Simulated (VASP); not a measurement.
# MgO (Fm-3m) in VASP: further runs

MgO is run at these levels: PBEsol; tasks: single point, relaxation of cell and atoms.

Everything below comes from runs of VASP 6.6.1. Logs are shortened: lines on timing, memory, paths and dates and some standing lists are left out, and cuts for length are marked.

## (1) The cell of the first run

It takes space group Fm-3m (No. 225, cubic). The conventional cell has a = 4.058 Å, b = 4.058 Å, c = 4.058 Å, α = 90.00°, β = 90.00°, γ = 90.00°. Within 2.7 Å of Mg (site symmetry m-3m) lie 6 O at 2.03 Å. Within 2.7 Å of O (site symmetry m-3m) lie 6 Mg at 2.03 Å.

## (2) Single point, PBEsol

Contents of INCAR:

```
SYSTEM = MgO
ALGO = Normal
EDIFF = 1E-6
ENCUT = 600
GGA = PS
GGA_COMPAT = .False.
ISIF = 2
ISMEAR = 0
LASPH = .True.
LCHARG = .True.
LELF = .True.
LREAL = .False.
LVHAR = .True.
LWAVE = .False.
NBANDS = 11
NELM = 120
PREC = Accurate
SIGMA = 0.02
```

Contents of KPOINTS:

```
k-points
0
Gamma
  10 10 10
  0 0 0
```

Contents of POSCAR:

```
MgO
1.0
    0.0000000000      2.0288264587      2.0288264587
    2.0288264587      0.0000000000      2.0288264587
    2.0288264587      2.0288264587      0.0000000000
Mg O
1 1
Direct
    0.0000000000      0.0000000000      0.0000000000
    0.5000000000      0.5000000000      0.5000000000
```

Potentials or basis: VASP PAW PBE potentials, release 64 (Mg, O).

Started as:

```
> cat potpaw_PBE.64/Mg/POTCAR potpaw_PBE.64/O/POTCAR > POTCAR
> mpirun -np 1 vasp_std > vasp.out
```

OUTCAR:

```text
SYSTEM = MgO
   EDIFF = 1E-6
   ENCUT = 600
   GGA = PS
   ISIF = 2
   ISMEAR = 0
   LASPH = .True.
   LREAL = .False.
   NELM = 120
   PREC = Accurate

 ion  position               nearest neighbor table
   1  0.000  0.000  0.000-   2 2.03   2 2.03   2 2.03   2 2.03   2 2.03   2 2.03
   2  0.500  0.500  0.500-   1 2.03   1 2.03   1 2.03   1 2.03   1 2.03   1 2.03

  LATTYP: Found a face centered cubic cell.
 ALAT       =     4.0576529174

  Lattice vectors:

 A1 = (   0.0000000000,   2.0288264587,   2.0288264587)
 A2 = (   2.0288264587,   0.0000000000,   2.0288264587)
 A3 = (   2.0288264587,   2.0288264587,   0.0000000000)

Analysis of symmetry for initial positions (statically):
=====================================================================
 Subroutine PRICEL returns:
 Original cell was already a primitive cell.

 Routine SETGRP: Setting up the symmetry group for a
 face centered cubic supercell.

 Subroutine GETGRP returns: Found 48 space group operations
 (whereof 48 operations were pure point group operations)
 out of a pool of 48 trial point group operations.

The static configuration has the point symmetry O_h .

Analysis of symmetry for dynamics (positions and initial velocities):
=====================================================================
 Subroutine PRICEL returns:
 Original cell was already a primitive cell.

 Routine SETGRP: Setting up the symmetry group for a
 face centered cubic supercell.

 Subroutine GETGRP returns: Found 48 space group operations
 (whereof 48 operations were pure point group operations)
 out of a pool of 48 trial point group operations.

The dynamic configuration has the point symmetry O_h .

 Subroutine INISYM returns: Found 48 space group operations
 (whereof 48 operations are pure point group operations),
 and found     1 'primitive' translations

----------------------------------------------------------------------------------------

                                     Primitive cell

  volume of cell :      16.7019

  direct lattice vectors                    reciprocal lattice vectors
     0.000000000  2.028826459  2.028826459    -0.246447890  0.246447890  0.246447890
     2.028826459  0.000000000  2.028826459     0.246447890 -0.246447890  0.246447890
     2.028826459  2.028826459  0.000000000     0.246447890  0.246447890 -0.246447890

  length of vectors
     2.869193894  2.869193894  2.869193894     0.426860267  0.426860267  0.426860267

  position of ions in fractional coordinates (direct lattice)
     0.000000000  0.000000000  0.000000000
[... 81 lines left out ...]
   NSW    =      0    number of steps for IOM
   IBRION =     -1    ionic relax: 0-MD 1-quasi-New 2-CG
   NFREE  =      0    steps in history (QN), initial steepest desc. (CG)
   ISIF   =      2    stress and relaxation
   ISYM   =      2    0-nonsym 1-usesym 2-fastsym
   POTIM  = 0.5000    time-step for ionic-motion
   TEBEG  =    0.0;   TEEND  =   0.0 temperature during run
   PSTRESS=    0.0 pullay stress
   NELECT =       8.0000    total number of electrons
   NUPDOWN=      -1.0000    fix difference up-down
   EMIN   =  10.00;   EMAX   =-10.00  energy-range for DOS
   EFERMI =   0.00;   METHOD = LEGACY
   ISMEAR =     0;   SIGMA  =   0.02  broadening in eV -4-tet -1-fermi 0-gaus
   EFERMI_NEDOS =   21; number of points for ismear=-14 and -15
   IALGO  =     38    algorithm
   IMIX   =      4    mixing-type and parameters
     AMIX     =   0.40;   BMIX     =  1.00
     AMIX_MAG =   1.60;   BMIX_MAG =  1.00
  volume/ion in A,a.u.               =       8.35        56.35
  Fermi-wavevector in a.u.,A,eV,Ry     =   1.280904  2.420558 22.323285  1.640715
  Thomas-Fermi vector in A             =   2.413305
   LORBIT       =      0    0 simple, 1 ext, 2 COOP (PROOUT), +10 PAW based schemes
   GGA     = PS    functional components
   LHFCALC =     F    Hartree Fock is set to
   AEXX    =    0.0000 exact exchange contribution
   IVDW    =     0    specifies the selected vdW correction
   LEPSILON=     F    determine dielectric tensor
   LRPA    =     F    only Hartree local field effects (RPA)
 non-spin polarized calculation
 Gauss-broadening in eV      SIGMA  =   0.02
  energy-cutoff  :      600.00
  volume of cell :       16.70
 maximum number of plane-waves:       568
   NGX = 11   NGY = 11   NGZ = 11

 number of electron       7.9999998 magnetization

 Free energy of the ion-electron system (eV)
  ---------------------------------------------------
  ext. energy  EPLUGINS =         0.00000000
  ---------------------------------------------------
  free energy    TOTEN  =       -12.38963695 eV

  energy without entropy =      -12.38963695  energy(sigma->0) =      -12.38963695

 E-fermi :   4.1588     XC(G=0): -11.8641

 val. band max:        3.9606672498   @ k =   0.0000   0.0000   0.0000
 cond. band min:       9.7582481110   @ k =   0.0000   0.0000   0.0000
 fundamental gap:      5.7975808612
 Fermi energy:         4.1588045838

 k-point     1 :       0.0000    0.0000    0.0000
  band No.  band energies     occupation
      1     -13.8669      2.00000
      2       3.9607      2.00000
      3       3.9607      2.00000
      4       3.9607      2.00000
      5       9.7582      0.00000
      6      20.2097      0.00000
      7      20.2097      0.00000
      8      20.2097      0.00000
      9      24.3585      0.00000
     10      26.3800      0.00000
     11      26.3800      0.00000
[... 309 lines left out ...]
 k-point    24 :       0.4000    0.3000    0.0000
  band No.  band energies     occupation
      1     -12.3245      2.00000
      2      -0.0515      2.00000
      3       2.4645      2.00000
      4       2.7189      2.00000
      5      14.0238      0.00000
      6      14.8547      0.00000
      7      18.6708      0.00000
      8      23.5110      0.00000
      9      23.7393      0.00000
     10      30.1206      0.00000
     11      33.1870      0.00000

 [... further k-points ...]
[... 5 lines left out ...]
  --------------------------------------------------------------------------------------
  -------------------------------------------------------------------------------------
  Total        2.3031816      2.3031816      2.3031816      0.0000000      0.0000000     -0.0000000
  in kB      220.9398584    220.9398584    220.9398584      0.0000000      0.0000000     -0.0000000
  external PRESSURE =     220.9398584 kB  Pullay stress =       0.0000000 kB

 VOLUME and BASIS-vectors are now :
 -----------------------------------------------------------------------------
  energy-cutoff  :      600.00
  volume of cell :       16.70
      direct lattice vectors                 reciprocal lattice vectors
     0.000000000  2.028826459  2.028826459    -0.246447890  0.246447890  0.246447890
     2.028826459  0.000000000  2.028826459     0.246447890 -0.246447890  0.246447890
     2.028826459  2.028826459  0.000000000     0.246447890  0.246447890 -0.246447890

 POSITION                                       TOTAL-FORCE (eV/Angst)
 -----------------------------------------------------------------------------------
      0.00000      0.00000      0.00000        -0.000000     -0.000000      0.000000
      2.02883      2.02883      2.02883         0.000000      0.000000     -0.000000
 -----------------------------------------------------------------------------------
    total drift:                               -0.000000     -0.000000      0.000000

  FREE ENERGIE OF THE ION-ELECTRON SYSTEM (eV)
  ---------------------------------------------------
  free  energy   TOTEN  =       -12.3896369518 eV

  energy  without entropy=      -12.3896369518  energy(sigma->0) =      -12.38963695
```

OSZICAR:

```text
N       E                     dE             d eps       ncg     rms          rms(c)
DAV:   1     0.146411829625E+02    0.14641E+02   -0.50938E+03  1186   0.744E+02
DAV:   2    -0.133324899900E+02   -0.27974E+02   -0.27477E+02  1188   0.145E+02
DAV:   3    -0.138214797512E+02   -0.48899E+00   -0.48843E+00  1274   0.165E+01
DAV:   4    -0.138224935775E+02   -0.10138E-02   -0.10138E-02  1148   0.836E-01
DAV:   5    -0.138224966507E+02   -0.30731E-05   -0.30731E-05  1235   0.456E-02    0.683E+00
DAV:   6    -0.124238173183E+02    0.13987E+01   -0.70880E+00  1076   0.152E+01    0.205E+00
DAV:   7    -0.124026600341E+02    0.21157E-01   -0.51437E-02  1136   0.196E+00    0.129E+00
DAV:   8    -0.123899191960E+02    0.12741E-01   -0.17162E-02  1100   0.156E+00    0.189E-01
DAV:   9    -0.123896843253E+02    0.23487E-03   -0.33829E-04  1211   0.127E-01    0.115E-01
DAV:  10    -0.123896351571E+02    0.49168E-04   -0.38905E-04  1175   0.143E-01    0.461E-03
DAV:  11    -0.123896367646E+02   -0.16074E-05   -0.15956E-06  1136   0.117E-02    0.306E-03
DAV:  12    -0.123896369518E+02   -0.18724E-06   -0.12422E-07   613   0.302E-03
   1 F= -.12389637E+02 E0= -.12389637E+02  d E =-.804063E-47
```

stdout:

```text
POSCAR found type information on POSCAR MgO
 POSCAR found :  2 types and       2 ions
 scaLAPACK will be used
 -----------------------------------------------------------------------------
|                                                                             |
|                                                                             |
|     You enforced a specific xc type in the INCAR file but a different       |
|     I HOPE YOU KNOW WHAT YOU ARE DOING!                                     |
|                                                                             |
 -----------------------------------------------------------------------------

 LDA part: xc-table for (Slater+PW92), standard interpolation
 POSCAR, INCAR and KPOINTS ok, starting setup
 FFT: planning ... GRIDC
 FFT: planning ... GRID_SOFT
 FFT: planning ... GRID
 WAVECAR not read
 entering main loop
```

It took 9.7 s on 1 thread of Intel Xeon 8481C, shared host; peak memory 0.14 GiB.

Results:

```yaml
Free_energy: -12.3896 eV
Pressure: 22.1 GPa
Band_gap_on_the_k_mesh: 5.80 eV
```

Caveat: the cell stands under pressure; the PAW data sets were made with another functional, which shifts forces and pressure a little.

## (3) Relaxation of cell and atoms, PBEsol, target pressure 22.6 GPa, at which the enthalpy is minimised

This run uses another cell than the first one, of 9.37 Å³/atom.

Contents of INCAR:

```
PREC = Accurate ; ENCUT = 600
EDIFF = 1E-7 ; ISMEAR = 0
SIGMA = 0.02 ; LREAL = F
LASPH = T ; NELM = 120
ALGO = Normal ; ISIF = 3
LWAVE = F ; LCHARG = F
GGA = PS ; IBRION = 2
NSW = 100 ; EDIFFG = -0.002
PSTRESS = 226.0 ; GGA_COMPAT = F
NELMIN = 4
```

Contents of KPOINTS:

```
regular mesh
0
Gamma
  10 10 10
```

Contents of POSCAR:

```
MgO
1.0
    0.0000000000      2.1085000000      2.1085000000
    2.1085000000      0.0000000000      2.1085000000
    2.1085000000      2.1085000000      0.0000000000
Mg O
1 1
Direct
    0.0000000000      0.0000000000      0.0000000000
    0.5000000000      0.5000000000      0.5000000000
```

Potentials or basis: VASP PAW PBE potentials, release 64 (Mg, O).

Started as:

```
> cat potpaw_PBE.64/Mg/POTCAR potpaw_PBE.64/O/POTCAR > POTCAR
> mpirun -np 1 vasp_std > vasp.out
```

It took 24 s on 1 thread of Intel Xeon 8481C, shared host; peak memory 0.15 GiB.

It converged, with:

```
Free energy                                                : -12.3901 eV
Relaxed volume                                             : 8.33 Å³/atom
Relaxed cell                                               : a = 2.867 Å, b = 2.867 Å, c = 2.867 Å, α = 60.00°, β = 60.00°, γ = 60.00°
Space group after relaxing (to 0.1 Å)                      : Fm-3m (No. 225)
Energy change on relaxing (the run minimises the enthalpy) : +62.6 meV/atom
Ionic steps                                                : 6
Pressure after relaxing                                    : 22.6 GPa
Band gap on the k mesh                                     : 5.82 eV
```

Step by step:
| step | energy change (eV) | largest force (eV/Å) | pressure (GPa) | volume (Å³) |
| --- | --- | --- | --- | --- |
| 1 | 0.0000 | 0.0000 | -1.04 | 18.75 |
| 2 | 0.4358 | 0.0000 | 49.22 | 15.24 |
| 3 | 0.1222 | 0.0000 | 22.28 | 16.68 |
| 4 | 0.1278 | 0.0000 | 22.88 | 16.64 |
| 5 | 0.1232 | 0.0000 | 22.39 | 16.68 |
| 6 | 0.1252 | 0.0000 | 22.60 | 16.66 |

Final structure:
```xyz
2
Lattice="0.0000 2.0273 2.0273 2.0273 0.0000 2.0273 2.0273 2.0273 0.0000" Properties=species:S:1:pos:R:3 pbc="T T T"
Mg    0.0000    0.0000    0.0000
O     2.0273    2.0273    2.0273
```

Levels at points of the mesh, in eV from the valence-band top:
```
           k point  band 2  band 3  band 4  band 5  band 6  band 7
(0.00, 0.00, 0.00)    0.00    0.00    0.00    5.82   16.26   16.26
(0.50, 0.00, 0.00)   -5.22   -0.81   -0.81    8.49   13.82   17.38
(0.50, 0.50, 0.00)   -4.64   -1.53   -1.53    9.02   11.17   14.23
```

Caveat: the cell is relaxed towards a set pressure, so the run minimises the enthalpy, not the energy; the PAW data sets were made with another functional, which shifts forces and pressure a little.
